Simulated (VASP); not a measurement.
# Ta4N3 (I4/mmm) in VASP: single point with r2SCAN

Aim: the single point of Ta4N3 with r2SCAN.

Everything below comes from runs of VASP 6.6.1. Logs are shortened: lines on timing, memory, paths and dates and some standing lists are left out, and cuts for length are marked.

## Step 1: The cell of the first run

It takes space group I4/mmm (No. 139, tetragonal). The conventional cell has a = 4.406 Å, b = 4.406 Å, c = 8.621 Å, α = 90.00°, β = 90.00°, γ = 90.00°. Ta (site symmetry mmm) has 4 N at 2.16 to 2.20 Å and 12 Ta at 3.00 to 3.17 Å within 3.2 Å. Within 3.2 Å of Ta (site symmetry 4mm) lie 5 N at 2.21 to 2.27 Å and 12 Ta at 3.00 to 3.17 Å. Within 2.9 Å of N (site symmetry -4m2) lie 6 Ta at 2.16 to 2.21 Å. Within 2.9 Å of N (site symmetry 4/mmm) lie 6 Ta at 2.20 to 2.27 Å.

## Step 2: Single point, r2SCAN

POSCAR

```
Ta4N3
1.0
   -2.2031960000      2.2031960000      4.3106130000
    2.2031960000     -2.2031960000      4.3106130000
    2.2031960000      2.2031960000     -4.3106130000
Ta N
4 3
Direct
    0.0000000000      0.5000000000      0.5000000000
    0.2638200000      0.2638200000      0.0000000000
    0.5000000000      0.0000000000      0.5000000000
    0.7361800000      0.7361800000      0.0000000000
    0.7500000000      0.2500000000      0.5000000000
    0.0000000000      0.0000000000      0.0000000000
    0.2500000000      0.7500000000      0.5000000000
```

INCAR.step1

```
PREC     = Accurate       # precision mode
ENCUT    = 520            # plane-wave cutoff, eV
ISMEAR   = 0              # smearing method
SIGMA    = 0.1            # smearing width, eV
LREAL    = False          # projectors in reciprocal space
LASPH    = True           # aspherical terms in the spheres
NELM     = 80             # most SCF steps
NBANDS   = 38             # bands
GGA      = PE             # functional
ALGO     = Normal         # electronic algorithm
EDIFF    = 1E-4           # SCF threshold, eV
LWAVE    = True           # write WAVECAR
LCHARG   = False          # write CHGCAR
```

INCAR.step2

```
PREC     = Accurate       # precision mode
ENCUT    = 520            # plane-wave cutoff, eV
EDIFF    = 1E-6           # SCF threshold, eV
ISMEAR   = 0              # smearing method
SIGMA    = 0.1            # smearing width, eV
LREAL    = False          # projectors in reciprocal space
LASPH    = True           # aspherical terms in the spheres
NELM     = 80             # most SCF steps
ALGO     = Normal         # electronic algorithm
ISIF     = 2              # what is computed and relaxed
LWAVE    = False          # write WAVECAR
LCHARG   = False          # write CHGCAR
METAGGA  = R2SCAN         # meta-GGA
LMIXTAU  = True         
NBANDS   = 38             # bands
ISTART   = 1
```

KPOINTS

```
Automatic mesh
0
Gamma
  12 12 12
```

Potentials or basis: VASP PAW PBE potentials, release 64 (Ta_pv, N).

Run with:

```bash
$ cat potpaw_PBE.64/Ta_pv/POTCAR potpaw_PBE.64/N/POTCAR > POTCAR
$ cp INCAR.step1 INCAR
$ mpirun -np 1 vasp_std > vasp.out
$ cp INCAR.step2 INCAR
$ mpirun -np 1 vasp_std > vasp.out
```

OUTCAR:

```text
PREC = Accurate
   ENCUT = 520
   EDIFF = 1E-6
   ISMEAR = 0
   LREAL = False
   LASPH = True
   NELM = 80
   ISIF = 2
   METAGGA = R2SCAN
   ISTART = 1

 ion  position               nearest neighbor table
   1  0.000  0.500  0.500-   5 2.16   7 2.16   6 2.20   6 2.20   4 3.00   4 3.00   2 3.00   2 3.00
                             3 3.12   3 3.12   3 3.12   3 3.12   2 3.17   4 3.17   2 3.17   4 3.17
   2  0.264  0.264  0.000-   5 2.21   7 2.21   7 2.21   5 2.21   6 2.27   1 3.00   3 3.00   3 3.00
                             1 3.00   4 3.12   4 3.12   4 3.12   4 3.12   3 3.17   3 3.17   1 3.17
   3  0.500  0.000  0.500-   5 2.16   7 2.16   6 2.20   6 2.20   4 3.00   4 3.00   2 3.00   2 3.00
                             1 3.12   1 3.12   1 3.12   1 3.12   4 3.17   4 3.17   2 3.17   2 3.17
   4  0.736  0.736  0.000-   7 2.21   5 2.21   5 2.21   7 2.21   6 2.27   3 3.00   1 3.00   3 3.00
                             1 3.00   2 3.12   2 3.12   2 3.12   2 3.12   3 3.17   1 3.17   1 3.17
   5  0.750  0.250  0.500-   1 2.16   3 2.16   2 2.21   4 2.21   2 2.21   4 2.21
   6  0.000  0.000  0.000-   1 2.20   3 2.20   1 2.20   3 2.20   2 2.27   4 2.27
   7  0.250  0.750  0.500-   1 2.16   3 2.16   2 2.21   4 2.21   2 2.21   4 2.21

  LATTYP: Found a body centered tetragonal cell.
 ALAT       =     4.4063920000
 C/A-ratio  =     1.9565272450

  Lattice vectors:

 A1 = (  -2.2031960000,   2.2031960000,   4.3106130000)
 A2 = (   2.2031960000,  -2.2031960000,   4.3106130000)
 A3 = (   2.2031960000,   2.2031960000,  -4.3106130000)

Analysis of symmetry for initial positions (statically):
=====================================================================
 Subroutine PRICEL returns:
 Original cell was already a primitive cell.

 Routine SETGRP: Setting up the symmetry group for a
 body centered tetragonal supercell.

 Subroutine GETGRP returns: Found 16 space group operations
 (whereof 16 operations were pure point group operations)
 out of a pool of 16 trial point group operations.

The static configuration has the point symmetry D_4h.

Analysis of symmetry for dynamics (positions and initial velocities):
=====================================================================
 Subroutine PRICEL returns:
 Original cell was already a primitive cell.

 Routine SETGRP: Setting up the symmetry group for a
 body centered tetragonal supercell.

 Subroutine GETGRP returns: Found 16 space group operations
 (whereof 16 operations were pure point group operations)
 out of a pool of 16 trial point group operations.

The dynamic configuration has the point symmetry D_4h.
[... 114 lines left out ...]
   NFREE  =      0    steps in history (QN), initial steepest desc. (CG)
   ISIF   =      2    stress and relaxation
   ISYM   =      2    0-nonsym 1-usesym 2-fastsym
   POTIM  = 0.5000    time-step for ionic-motion
   TEBEG  =    0.0;   TEEND  =   0.0 temperature during run
   PSTRESS=    0.0 pullay stress
   NELECT =      59.0000    total number of electrons
   NUPDOWN=      -1.0000    fix difference up-down
   EMIN   =  10.00;   EMAX   =-10.00  energy-range for DOS
   EFERMI =   0.00;   METHOD = LEGACY
   ISMEAR =     0;   SIGMA  =   0.10  broadening in eV -4-tet -1-fermi 0-gaus
   EFERMI_NEDOS =   21; number of points for ismear=-14 and -15
   IALGO  =     38    algorithm
   IMIX   =      4    mixing-type and parameters
     AMIX     =   0.40;   BMIX     =  1.00
     AMIX_MAG =   1.60;   BMIX_MAG =  1.00
  volume/ion in A,a.u.               =      11.96        80.69
  Fermi-wavevector in a.u.,A,eV,Ry     =   1.456992  2.753315 28.882784  2.122825
  Thomas-Fermi vector in A             =   2.573845
   LORBIT       =      0    0 simple, 1 ext, 2 COOP (PROOUT), +10 PAW based schemes
   METAGGA = R2SCAN    functional components
   LHFCALC =     F    Hartree Fock is set to
   AEXX    =    0.0000 exact exchange contribution
   IVDW    =     0    specifies the selected vdW correction
   LEPSILON=     F    determine dielectric tensor
   LRPA    =     F    only Hartree local field effects (RPA)
 non-spin polarized calculation
 Gauss-broadening in eV      SIGMA  =   0.10
  energy-cutoff  :      520.00
  volume of cell :       83.70
 maximum number of plane-waves:      2280
   NGX = 19   NGY = 19   NGZ = 19

 number of electron      59.0000002 magnetization

 Free energy of the ion-electron system (eV)
  ---------------------------------------------------
  ext. energy  EPLUGINS =         0.00000000
  ---------------------------------------------------
  free energy    TOTEN  =      -229.12890484 eV

  energy without entropy =     -229.11893725  energy(sigma->0) =     -229.12392104

 E-fermi :   8.0946     XC(G=0): -14.1736

 val. band max:        8.0924296475   @ k =  -0.2500   0.2500   0.1667
 cond. band min:       8.0978165017   @ k =  -0.1667   0.5000   0.0833
 fundamental gap:      0.0053868541
 Fermi energy:         8.0945537462

 k-point     1 :       0.0000    0.0000    0.0000
  band No.  band energies     occupation
      1     -28.9987      2.00000
      2     -28.9987      2.00000
      3     -28.8963      2.00000
      4     -28.6860      2.00000
      5     -28.6860      2.00000
      6     -28.5326      2.00000
[... 973 lines left out ...]
     37      11.1269      0.00000
     38      12.0927      0.00000

 [... further k-points ...]

------------------------ aborting loop because EDIFF is reached ----------------------------------------

  FORCE on cell =-STRESS in cart. coord.  units (eV):
  Direction    XX          YY          ZZ          XY          YZ          ZX
  --------------------------------------------------------------------------------------
  -------------------------------------------------------------------------------------
  Total       -2.2062253     -2.2062253     -1.8712791      0.0000000      0.0000000      0.0000000
  in kB      -42.2333132    -42.2333132    -35.8215069      0.0000000      0.0000000      0.0000000
  external PRESSURE =     -40.0960444 kB  Pullay stress =       0.0000000 kB

 VOLUME and BASIS-vectors are now :
 -----------------------------------------------------------------------------
  energy-cutoff  :      520.00
  volume of cell :       83.70
      direct lattice vectors                 reciprocal lattice vectors
    -2.203196000  2.203196000  4.310613000     0.000000000  0.226943041  0.115992783
     2.203196000 -2.203196000  4.310613000     0.226943041  0.000000000  0.115992783
     2.203196000  2.203196000 -4.310613000     0.226943041  0.226943041  0.000000000

 POSITION                                       TOTAL-FORCE (eV/Angst)
 -----------------------------------------------------------------------------------
      2.20320      0.00000      0.00000         0.000000      0.000000      0.000000
      0.00000      0.00000      2.27445         0.000000      0.000000      0.376205
      0.00000      2.20320      0.00000         0.000000      0.000000      0.000000
      0.00000      0.00000      6.34677        -0.000000     -0.000000     -0.376205
      0.00000      2.20320      2.15531         0.000000      0.000000      0.000000
      0.00000      0.00000      0.00000         0.000000      0.000000      0.000000
      2.20320      0.00000      2.15531         0.000000      0.000000      0.000000
 -----------------------------------------------------------------------------------
    total drift:                               -0.000000     -0.000000      0.000000

  FREE ENERGIE OF THE ION-ELECTRON SYSTEM (eV)
  ---------------------------------------------------
  free  energy   TOTEN  =      -229.1289048378 eV

  energy  without entropy=     -229.1189372475  energy(sigma->0) =     -229.12392104
```

OUTCAR.step1:

```text
PREC = Accurate
   ENCUT = 520
   ISMEAR = 0
   LREAL = False
   LASPH = True
[... 1228 lines left out ...]
      0.00000      0.00000      6.34677        -0.000000     -0.000000      0.026559
      0.00000      2.20320      2.15531         0.000000      0.000000     -0.000000
      0.00000      0.00000      0.00000         0.000000      0.000000     -0.000000
      2.20320      0.00000      2.15531         0.000000      0.000000     -0.000000
 -----------------------------------------------------------------------------------
    total drift:                               -0.000000     -0.000000      0.000000

  FREE ENERGIE OF THE ION-ELECTRON SYSTEM (eV)
  ---------------------------------------------------
  free  energy   TOTEN  =       -78.7596809868 eV

  energy  without entropy=      -78.7476700203  energy(sigma->0) =      -78.75367550
```

OSZICAR.step1:

```text
N       E                     dE             d eps       ncg     rms          rms(c)
DAV:   1     0.573605740270E+03    0.57361E+03   -0.32154E+04 12396   0.163E+03
DAV:   2    -0.484922379994E+02   -0.62210E+03   -0.60429E+03 13832   0.482E+02
DAV:   3    -0.872409231456E+02   -0.38749E+02   -0.37947E+02 15544   0.110E+02
DAV:   4    -0.880856105245E+02   -0.84469E+00   -0.83782E+00 15576   0.158E+01
DAV:   5    -0.880997433086E+02   -0.14133E-01   -0.14107E-01 15498   0.181E+00    0.426E+01
DAV:   6    -0.792693273609E+02    0.88304E+01   -0.48516E+01 15734   0.344E+01    0.195E+01
DAV:   7    -0.788603768770E+02    0.40895E+00   -0.27931E+00 15218   0.837E+00    0.105E+01
DAV:   8    -0.787806274499E+02    0.79749E-01   -0.59332E-01 14640   0.416E+00    0.100E+00
DAV:   9    -0.787603049114E+02    0.20323E-01   -0.13108E-01 15536   0.186E+00    0.442E-01
DAV:  10    -0.787597007432E+02    0.60417E-03   -0.89500E-03 14856   0.623E-01    0.154E-01
DAV:  11    -0.787598032122E+02   -0.10247E-03   -0.24195E-03 15658   0.262E-01    0.809E-02
DAV:  12    -0.787596846311E+02    0.11858E-03   -0.42140E-04 12906   0.975E-02    0.328E-02
DAV:  13    -0.787596809868E+02    0.36443E-05   -0.74697E-05  8692   0.459E-02
   1 F= -.78759681E+02 E0= -.78753676E+02  d E =-.120110E-01
```

It took 25 min on 1 thread of AMD EPYC 9R45 (Zen 5), shared host; peak memory 0.51 GiB.

Results:

```
Free energy            : -229.1289 eV
Pressure               : -4.0 GPa
Largest force          : 0.376 eV/Å
Band gap on the k mesh : zero (an odd number of electrons rules out a gap without spin polarisation)
```

Forces on the atoms (eV/Å):
```
Ta   0.000  0.000  0.000
Ta   0.000  0.000  0.376
Ta   0.000  0.000  0.000
Ta   0.000  0.000 -0.376
N    0.000  0.000  0.000
N    0.000  0.000  0.000
N    0.000  0.000  0.000
```

Stress tensor (GPa, compression positive):
```
-4.22  0.00  0.00
 0.00 -4.22  0.00
 0.00  0.00 -3.58
```

Levels at points of the mesh, in eV from the Fermi level:
```csv
k point,band 27,band 28,band 29,band 30,band 31,band 32,band 33,band 34
"(0.00, 0.00, 0.00)",-1.22,-1.22,-0.79,-0.68,-0.68,1.01,1.07,1.07
"(0.50, 0.00, 0.00)",-1.67,-1.37,-0.53,0.06,0.68,1.11,1.44,2.59
"(0.50, 0.50, 0.00)",-1.88,-1.71,1.27,1.37,1.44,2.29,2.41,2.78
"(0.50, 0.50, 0.50)",-4.16,-3.51,-2.77,0.72,0.72,1.66,2.50,2.86
```

Caveat: the cell stands under tension; the PAW data sets were made with another functional, which shifts forces and pressure a little; spin-orbit coupling is left out, which moves the levels of the heavy elements; an odd number of electrons without spin polarisation forces a metal; a magnetic or distorted state may lie lower.
